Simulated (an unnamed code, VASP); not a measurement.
SiO2: VASP beside the unnamed code

```
Si O
1.0
    -2.34346    2.38090    3.74400
     2.38090   -2.34346    3.74400
     2.36720    2.36720   -3.72026
Si O
2 4
Direct
  0.00000 0.00000 0.00000
  0.75000 0.25000 0.50000
  0.99838 0.62500 0.87338
  0.37500 0.24838 0.37338
  0.75162 0.12500 0.12662
  0.87500 0.00162 0.62662
```

Change from the starting cell: equal xy, yz and zx shear strains of +1 %, crystal datasets.

Alike in both runs: task electric field gradients; functional PBEsol; k mesh 7 × 7 × 7; occupations fermi-dirac, width 0.03 eV; no spin polarisation.

```csv
,VASP,unnamed code
version,VASP 6.6.1,unnamed code
potentials or method,"VASP PAW PBE potentials, release 64 (Si, O), cutoff 520 eV","all-electron PAW with datasets made for the crystal, scalar-relativistic"
```

The unnamed code gave:

- gap on the k mesh at the Fermi level (eV): 5.97
- pressure (GPa): 1.1
- traceless stress, the component that is largest in VASP (GPa): -1.80
- rms of the force components (eV/Å): 0.227
- size of Vzz on the site where it differs most (V/Å²): 83.1

Problem. Estimate VASP's values.

Solution. gap on the k mesh at the Fermi level (eV): 5.95; pressure (GPa): 1.7; traceless stress, the component that is largest in VASP (GPa): -1.83; rms of the force components (eV/Å): 0.233; size of Vzz on the site where it differs most (V/Å²): 81.1.

VASP's potentials were made for PBE, not for PBEsol. Atom by atom the forces differ by 0.019 eV/Å (rms over components). The unnamed code ran all-electron here, and VASP with PAW potentials.

Run times:

- unnamed code: 57 s of wall time on 2 threads of an Arm Neoverse V2, started by `dft run input.yaml --threads 2 --pin off --max-ram 8192MiB --backend cpu --events-out ev --progress --plain --runs-dir out`.

Each run was timed once on a shared host, so it is rough. A run may also have computed things that aren't shown. The unnamed code was a development build. These times show the scale of the cost.
